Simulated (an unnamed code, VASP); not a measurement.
## Nb3C5 in VASP and in the unnamed code

```
Nb C
1.0
     3.02097    0.00000    0.00000
     0.00000    3.11606    0.00000
     0.00000    0.00000    9.14110
Nb C
3 5
Direct
  0.00000 0.50000 0.72853
  0.00000 0.50000 0.27147
  0.00000 0.00000 0.00000
  0.50000 0.00000 0.64701
  0.50000 0.50000 0.08466
  0.50000 0.50000 0.91534
  0.50000 0.00000 0.35299
  0.50000 0.00000 0.50000
```

Change from the starting cell: the structure that the rattled cell fell into.

Alike in both runs: functional PBE; k mesh 10 × 10 × 4; occupations gaussian, width 0.1 eV; no spin polarisation.

The unnamed code relaxed the structure, and its values are those at the end. VASP's run is a single point on that final structure, the one shown.

```csv
,VASP,unnamed code
version,VASP 6.6.1,unnamed code
potentials or method,"VASP PAW PBE potentials, release 64 (Nb_sv, C)","scalar-relativistic, plane waves, PAW"
plane-wave cutoff (eV),520,420
valence electrons in the cell,59,59
```

```csv
,VASP,unnamed code,unnamed code less VASP
gap on the k mesh at the Fermi level (eV),none,none,-
pressure (GPa),-0.2,0.0,+0.22
rms of the force components (eV/Å),0.020,0.000,-0.0195
```

A gap of «none» marks a metal or a gap that the smearing closes. With one functional, cell and mesh, what is left measures potentials, basis and numerics.

How long it took:

|  | VASP | unnamed code |
| --- | --- | --- |
| wall time | not given | 136 s |
| run on | 1 core | 1 thread |
| processor | Intel Xeon 8259CL | Arm Neoverse V2 |
| launch command | `mpirun -np 1 vasp_std > vasp.out` | `dft run input.yaml --threads 1 --pin off --max-ram 2560MiB --backend cpu --events-out ev --progress --plain --runs-dir out` |

Each time is that of a single run on a shared host, so it is rough. The unnamed code's time covers its whole relaxation, of 6 steps. The unnamed code was a development build. These times show the scale of the cost.
